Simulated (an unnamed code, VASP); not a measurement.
## One calculation of Si2GeF4, two programs

```
Si Ge F
1.0
    -2.26321    2.26321    4.88906
     2.26321   -2.26321    4.88906
     2.26321    2.26321   -4.88906
Si Ge F
2 1 4
Direct
  0.25000 0.75000 0.50000
  0.75000 0.25000 0.50000
  0.00000 0.00000 0.00000
  0.67437 0.67437 0.00000
  0.32563 0.32563 0.00000
  0.00000 0.50000 0.50000
  0.50000 0.00000 0.50000
```

Change from the starting cell: species swapped into the Li2MnF4 type (I4/mmm, No. 139).

Alike in both runs: functional PBE; k mesh 12 × 12 × 12; occupations gaussian, width 0.1 eV; no spin polarisation.

The unnamed code relaxed the structure, and its values are those at the end. VASP's run is a single point on that final structure, the one shown.

|  | VASP | unnamed code |
| --- | --- | --- |
| version | VASP 6.6.1 | unnamed code |
| potentials or method | VASP PAW PBE potentials, release 64 (Si, Ge_d, F) | scalar-relativistic, plane waves, PAW |
| plane-wave cutoff (eV) | 520 | 420 |
| valence electrons in the cell | 50 | 50 |

VASP gave:

| Quantity | Value |
| --- | --- |
| gap on the k mesh at the Fermi level (eV) | none |
| pressure (GPa) | -0.3 |

**Question.** Which values does the unnamed code return?

**Answer.** gap on the k mesh at the Fermi level (eV): none; pressure (GPa): 0.0.

A gap of «none» marks a metal or a gap that the smearing closes. The functional is the same, so the differences come from potentials, cutoffs and numerics.

Run times:

- unnamed code: 99 s of wall time on 1 thread of an Intel Xeon Platinum 8488C (Sapphire Rapids), started by `dft run input.yaml --threads 1 --pin off --max-ram 2560MiB --backend cpu --events-out ev --progress --plain --runs-dir out`.

Each run was timed once on a shared host, so it is rough. The unnamed code's time covers its whole relaxation, of 5 steps. The unnamed code was a development build.
